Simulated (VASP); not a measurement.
# Cu (R-3m) in VASP: single point with r2SCAN

Aim: the single point of Cu with r2SCAN.

All numbers are computed with VASP 6.6.1; they aren't measurements. Logs are shortened: lines on timing, memory, paths and dates and some standing lists are left out, and cuts for length are marked.

## Step 1: The cell of the first run

The structure is trigonal, space group R-3m (No. 166). Conventional cell: a = 2.412 Å, b = 2.412 Å, c = 6.558 Å, α = 90.00°, β = 90.00°, γ = 120.00°. Within 3.2 Å of Cu (site symmetry -3m) lie 12 Cu at 2.41 to 2.59 Å.

## Step 2: Single point, r2SCAN

Contents of POSCAR:

```
Cu
1.0
    4.1772297089      0.0000000000      0.0000000000
   -2.0886148545      3.6175870454      0.0000000000
   -1.3924099030      0.0000000000      2.1861479090
Cu
3
Direct
    0.3333333333      0.6666666667      0.0000000000
    0.0000000000      0.0000000000      0.0000000000
    0.6666666667      0.3333333333      0.0000000000
```

Contents of INCAR.step1:

```
PREC = Accurate
ENCUT = 520
ISMEAR = 0
SIGMA = 0.1
LREAL = F
LASPH = T
NELM = 60
NBANDS = 24
GGA = PE
ALGO = Normal
EDIFF = 1E-4
LWAVE = T
LCHARG = F
```

Contents of INCAR.step2:

```
PREC = Accurate
ENCUT = 520
EDIFF = 1E-6
ISMEAR = 0
SIGMA = 0.1
LREAL = F
LASPH = T
NELM = 60
ALGO = Normal
ISIF = 2
LWAVE = F
LCHARG = F
METAGGA = R2SCAN
LMIXTAU = T
NBANDS = 24
ISTART = 1
```

Contents of KPOINTS:

```
regular mesh
0
Gamma
  9 9 16
```

Potentials or basis: VASP PAW PBE potentials, release 64 (Cu).

The run is started by

```bash
cat potpaw_PBE.64/Cu/POTCAR > POTCAR
cp INCAR.step1 INCAR
mpirun -np 1 vasp_std > vasp.out
cp INCAR.step2 INCAR
mpirun -np 1 vasp_std > vasp.out
```

OUTCAR:

```text
PREC = Accurate
   ENCUT = 520
   EDIFF = 1E-6
   ISMEAR = 0
   LREAL = F
   LASPH = T
   NELM = 60
   ISIF = 2
   METAGGA = R2SCAN
   ISTART = 1

 ion  position               nearest neighbor table
   1  0.333  0.667  0.000-   3 2.41   2 2.41   3 2.41   2 2.41   2 2.41   3 2.41   2 2.59   2 2.59
                             3 2.59   3 2.59
   2  0.000  0.000  0.000-   1 2.41   3 2.41   3 2.41   1 2.41   3 2.41   1 2.41   1 2.59   3 2.59
                             3 2.59   1 2.59
   3  0.667  0.333  0.000-   1 2.41   2 2.41   1 2.41   2 2.41   2 2.41   1 2.41   2 2.59   1 2.59
                             2 2.59   1 2.59

  LATTYP: Found a base centered monoclinic cell.
 ALAT       =     4.1772297089
 B/A-ratio  =     1.7320508076
 C/A-ratio  =     0.6204877241
 COS(beta)  =    -0.5372118100

  Lattice vectors:

 A1 = (   2.0886148545,  -3.6175870454,   0.0000000000)
 A2 = (   2.0886148544,   3.6175870454,   0.0000000000)
 A3 = (  -1.3924099030,   0.0000000000,   2.1861479090)

Analysis of symmetry for initial positions (statically):
=====================================================================
 Subroutine PRICEL returns following result:

  LATTYP: Found a trigonal (rhomboedric) cell.
 ALAT       =     2.5919197553
 COS(alpha) =     0.5671052070

  Lattice vectors:

 A1 = (   0.6962049510,   1.2058623487,   2.1861479090)
 A2 = (  -1.3924099030,   0.0000000000,   2.1861479090)
 A3 = (   0.6962049513,  -1.2058623483,   2.1861479090)

   3 primitive cells build up your supercell.

 Routine SETGRP: Setting up the symmetry group for a
 base centered monoclinic supercell.

 Subroutine GETGRP returns: Found  4 space group operations
 (whereof  4 operations were pure point group operations)
 out of a pool of  4 trial point group operations.

The static configuration has the point symmetry C_2h.

Analysis of symmetry for dynamics (positions and initial velocities):
=====================================================================
 Subroutine PRICEL returns following result:

  LATTYP: Found a trigonal (rhomboedric) cell.
 ALAT       =     2.5919197553
 COS(alpha) =     0.5671052070

  Lattice vectors:

 A1 = (   0.6962049510,   1.2058623487,   2.1861479090)
 A2 = (  -1.3924099030,   0.0000000000,   2.1861479090)
 A3 = (   0.6962049513,  -1.2058623483,   2.1861479090)

   3 primitive cells build up your supercell.

 Routine SETGRP: Setting up the symmetry group for a
 base centered monoclinic supercell.

 Subroutine GETGRP returns: Found  4 space group operations
 (whereof  4 operations were pure point group operations)
 out of a pool of  4 trial point group operations.

The dynamic configuration has the point symmetry C_2h.

 Subroutine INISYM returns: Found  4 space group operations
 (whereof  4 operations are pure point group operations),
 and found     3 'primitive' translations

----------------------------------------------------------------------------------------

                                     Primitive cell

  volume of cell :      11.0120

  direct lattice vectors                    reciprocal lattice vectors
     0.696204951  1.205862349  2.186147909     0.239393107  0.414641025  0.152475197
    -1.392409903  0.000000000  2.186147909    -0.478786215 -0.000000000  0.152475197
     0.696204951 -1.205862348  2.186147909     0.239393107 -0.414641025  0.152475197

  length of vectors
     2.591919755  2.591919755  2.591919755     0.502478781  0.502478781  0.502478781

  position of ions in fractional coordinates (direct lattice)
     1.000000000  0.000000000  1.000000000

  ion indices of the primitive-cell ions
   primitive index   ion index
                 1           1

----------------------------------------------------------------------------------------

 KPOINTS: regular mesh

Automatic generation of k-mesh.
 Grid dimensions read from file:
 generate k-points for:    9    9   16

 Generating k-lattice:

  Cartesian coordinates                     Fractional coordinates (reciprocal lattice)
     0.026599234  0.015357075  0.016941689     0.111111111  0.000000000  0.000000000
     0.000000000  0.030714150  0.000000000     0.000000000  0.111111111  0.000000000
     0.000000000  0.000000000  0.028589099     0.000000000  0.000000000  0.062500000

  Length of vectors
     0.035076770  0.030714150  0.028589099

  Shift w.r.t. Gamma in fractional coordinates (k-lattice)
     0.000000000  0.000000000  0.000000000

 Subroutine IBZKPT returns following result:
 ===========================================

 Found    365 irreducible k-points:

 Following reciprocal coordinates:
            Coordinates               Weight
  0.000000  0.000000  0.000000      1.000000
  0.111111 -0.000000  0.000000      4.000000
  0.222222 -0.000000 -0.000000      4.000000
  0.333333 -0.000000 -0.000000      4.000000
  0.444444 -0.000000 -0.000000      4.000000
  0.000000  0.111111  0.000000      2.000000
[... 16 lines left out ...]
  0.333333  0.333333 -0.000000      2.000000
  0.000000  0.444444  0.000000      2.000000
 [... further k-points ...]
   k-points           NKPTS =    365   k-points in BZ     NKDIM =    365   number of bands    NBANDS=     24
   number of dos      NEDOS =    301   number of ions     NIONS =      3
   total plane-waves  NPLWV =  20480
   dimension x,y,z NGX =    32 NGY =   32 NGZ =   20
   dimension x,y,z NGXF=    64 NGYF=   64 NGZF=   40
   ions per type =               3
   NGX,Y,Z   is equivalent  to a cutoff of  12.74, 12.74, 12.83 a.u.
   NGXF,Y,Z  is equivalent  to a cutoff of  25.47, 25.47, 25.66 a.u.
 SYSTEM =  unknown system
   PREC   = accura    normal or accurate (medium, high low for compatibility)
   ISTART =      1    job   : 0-new  1-cont  2-samecut
   ICHARG =      0    charge: 1-file 2-atom 10-const
   ISPIN  =      1    spin polarized calculation?
   LNONCOLLINEAR =      F non collinear calculations
   LSORBIT =      F    spin-orbit coupling
   LASPH  =      T    aspherical Exc in radial PAW
   ENCUT  =  520.0 eV  38.22 Ry    6.18 a.u.   7.77  7.77  4.82*2*pi/ulx,y,z
   NELM   =     60;   NELMIN=  2; NELMDL=  0     # of ELM steps
   EDIFF  = 0.1E-05   stopping-criterion for ELM
   LREAL  =      F    real-space projection
   EDIFFG = 0.1E-04   stopping-criterion for IOM
   NSW    =      0    number of steps for IOM
   IBRION =     -1    ionic relax: 0-MD 1-quasi-New 2-CG
   NFREE  =      0    steps in history (QN), initial steepest desc. (CG)
   ISIF   =      2    stress and relaxation
   ISYM   =      2    0-nonsym 1-usesym 2-fastsym
   POTIM  = 0.5000    time-step for ionic-motion
   TEBEG  =    0.0;   TEEND  =   0.0 temperature during run
   PSTRESS=    0.0 pullay stress
   NELECT =      33.0000    total number of electrons
   NUPDOWN=      -1.0000    fix difference up-down
   EMIN   =  10.00;   EMAX   =-10.00  energy-range for DOS
   EFERMI =   0.00;   METHOD = LEGACY
   ISMEAR =     0;   SIGMA  =   0.10  broadening in eV -4-tet -1-fermi 0-gaus
   EFERMI_NEDOS =   21; number of points for ismear=-14 and -15
   IALGO  =     38    algorithm
   IMIX   =      4    mixing-type and parameters
     AMIX     =   0.40;   BMIX     =  1.00
     AMIX_MAG =   1.60;   BMIX_MAG =  1.00
  volume/ion in A,a.u.               =      11.01        74.31
  Fermi-wavevector in a.u.,A,eV,Ry     =   1.636504  3.092545 36.438398  2.678147
  Thomas-Fermi vector in A             =   2.727800
   LORBIT       =      0    0 simple, 1 ext, 2 COOP (PROOUT), +10 PAW based schemes
   METAGGA = R2SCAN    functional components
   LHFCALC =     F    Hartree Fock is set to
   AEXX    =    0.0000 exact exchange contribution
   IVDW    =     0    specifies the selected vdW correction
   LEPSILON=     F    determine dielectric tensor
   LRPA    =     F    only Hartree local field effects (RPA)
 non-spin polarized calculation
 Gauss-broadening in eV      SIGMA  =   0.10
  energy-cutoff  :      520.00
  volume of cell :       33.04
 maximum number of plane-waves:       906
   NGX = 15   NGY = 15   NGZ =  9

 number of electron      33.0000014 magnetization

 Free energy of the ion-electron system (eV)
  ---------------------------------------------------
  ext. energy  EPLUGINS =         0.00000000
  ---------------------------------------------------
  free energy    TOTEN  =       -32.27990862 eV

  energy without entropy =      -32.27655002  energy(sigma->0) =      -32.27822932

 E-fermi :   8.3277     XC(G=0): -14.2087

 val. band max:        8.3163193941   @ k =   0.3333  -0.2222   0.3750
 cond. band min:       8.3327144357   @ k =   0.0000   0.3333   0.2500
 fundamental gap:      0.0163950415
 Fermi energy:         8.3276624972

 k-point     1 :       0.0000    0.0000    0.0000
  band No.  band energies     occupation
      1      -1.9356      2.00000
      2       3.9265      2.00000
      3       3.9266      2.00000
      4       4.0014      2.00000
      5       4.0016      2.00000
      6       4.5194      2.00000
[... 16 lines left out ...]
     23      25.2561      0.00000
     24      25.2562      0.00000

 k-point     2 :       0.1111   -0.0000    0.0000
  band No.  band energies     occupation
      1      -1.7317      2.00000
      2       3.7326      2.00000
      3       3.7922      2.00000
      4       3.9300      2.00000
      5       4.1926      2.00000
      6       4.5488      2.00000
[... 16 lines left out ...]
     23      24.5924      0.00000
     24      26.2597      0.00000

 k-point     3 :       0.2222   -0.0000   -0.0000
  band No.  band energies     occupation
      1      -1.1313      2.00000
      2       3.3477      2.00000
      3       3.5014      2.00000
      4       3.9394      2.00000
      5       4.4650      2.00000
      6       4.5795      2.00000
[... 16 lines left out ...]
     23      24.3629      0.00000
     24      27.4392      0.00000
[... 514 lines left out ...]
 k-point    23 :       0.3333    0.3333   -0.0000
  band No.  band energies     occupation
      1       1.8445      2.00000
      2       1.8446      2.00000
      3       2.4067      2.00000
      4       3.6775      2.00000
      5       4.6375      2.00000
      6       4.6376      2.00000
[... 16 lines left out ...]
     23      26.5416      0.00000
     24      27.5360      0.00000

 k-point    24 :       0.0000    0.4444    0.0000
  band No.  band energies     occupation
      1       0.4269      2.00000
      2       1.5665      2.00000
      3       2.7889      2.00000
      4       3.3027      2.00000
      5       4.3320      2.00000
      6       4.4899      2.00000
[... 16 lines left out ...]
     23      24.2874      0.00000
     24      25.8314      0.00000

 [... further k-points ...]
[... 5 lines left out ...]
  --------------------------------------------------------------------------------------
  -------------------------------------------------------------------------------------
  Total        3.7358371      3.7228744     -1.2929227     -0.0000000      0.0000000      0.0036341
  in kB      181.1805690    180.5519045    -62.7041468     -0.0000000      0.0000000      0.1762450
  external PRESSURE =      99.6761089 kB  Pullay stress =       0.0000000 kB

 VOLUME and BASIS-vectors are now :
 -----------------------------------------------------------------------------
  energy-cutoff  :      520.00
  volume of cell :       33.04
      direct lattice vectors                 reciprocal lattice vectors
     4.177229709  0.000000000  0.000000000     0.239393107  0.138213675  0.152475197
    -2.088614854  3.617587045  0.000000000     0.000000000  0.276427350  0.000000000
    -1.392409903  0.000000000  2.186147909     0.000000000  0.000000000  0.457425591

 POSITION                                       TOTAL-FORCE (eV/Angst)
 -----------------------------------------------------------------------------------
     -0.00000      2.41172      0.00000         0.000000      0.000000      0.000000
      0.00000      0.00000      0.00000        -0.000000      0.000000      0.000000
      2.08861      1.20586      0.00000        -0.000000     -0.000000     -0.000000
 -----------------------------------------------------------------------------------
    total drift:                                0.000000      0.000000     -0.000000

  FREE ENERGIE OF THE ION-ELECTRON SYSTEM (eV)
  ---------------------------------------------------
  free  energy   TOTEN  =       -32.2799086229 eV

  energy  without entropy=      -32.2765500234  energy(sigma->0) =      -32.27822932
```

It took 21 min on 1 thread of Intel Xeon 8259CL, shared host; peak memory 0.34 GiB.

Results:

```yaml
Free_energy: -32.2799 eV
Pressure: 10.0 GPa
Band_gap_on_the_k_mesh: zero (an odd number of electrons rules out a gap without spin polarisation)
```

Caveat: the stress differs along the axes, from -6 to 18 GPa; the PAW data sets were made with another functional, which shifts forces and pressure a little.
